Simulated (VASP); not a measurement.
Wanted: the native input for a VASP 6.6.1 run.

| Item | Value |
| --- | --- |
| Task | single point |
| Functional | PBE |
| Potentials or basis | VASP PAW PBE potentials, release 64 (Se, Sn_d) |
| Cutoff | 400 eV |
| k mesh | 12 × 12 × 1 |
| Occupations | gaussian, width 0.04 eV |
| Spin | no spin polarisation |
| Dipole correction | yes |
| Further INCAR settings | ALGO = Normal; EDIFF = 1e-06; NBANDS = 20; NELMDL = -8 |

The structure of SnSe2 lies in POSCAR:

```
SnSe2
1.0
    3.7916620937      0.0000000000      0.0000000000
   -1.8958310468      3.2836756957      0.0000000000
    0.0000000000      0.0000000000     24.5400000000
Se Sn
2 1
Direct
    0.3333333333      0.6666666667      0.3077773350
    0.6666666667      0.3333333333      0.4388930679
    0.0000000000      0.0000000000      0.3732934525
```

These files were run (other wordings do the same):

INCAR

```
  ALGO = Normal
  DIPOL = 0.5 0.5 0.373
  EDIFF = 1E-6
  ENCUT = 400
  GGA = PE
  GGA_COMPAT = False
  IDIPOL = 3
  ISIF = 2
  ISMEAR = 0
  LASPH = True
  LCHARG = False
  LDIPOL = True
  LREAL = False
  LWAVE = False
  NBANDS = 20
  NELM = 120
  NELMDL = -8
  PREC = Accurate
  SIGMA = 0.04
```

KPOINTS

```
k-points
0
Gamma
  12 12 1
```

Potentials or basis: VASP PAW PBE potentials, release 64 (Se, Sn_d).

Run with:

```sh
$ cat potpaw_PBE.64/Se/POTCAR potpaw_PBE.64/Sn_d/POTCAR > POTCAR
$ mpirun -np 1 vasp_std > vasp.out
```

It gave:

- Largest force: 0.128 eV/Å
- Band gap on the k mesh: 0.74 eV (least direct gap 1.12 eV)

Caveat: semilocal functionals underestimate gaps, and a narrow one can read as zero; spin-orbit coupling is left out, which moves the levels of the heavy elements.

It took 4 min on 1 thread of Intel(R) Xeon(R) Processor (Emerald Rapids), with other jobs on the host, peak memory 0.35 GiB.
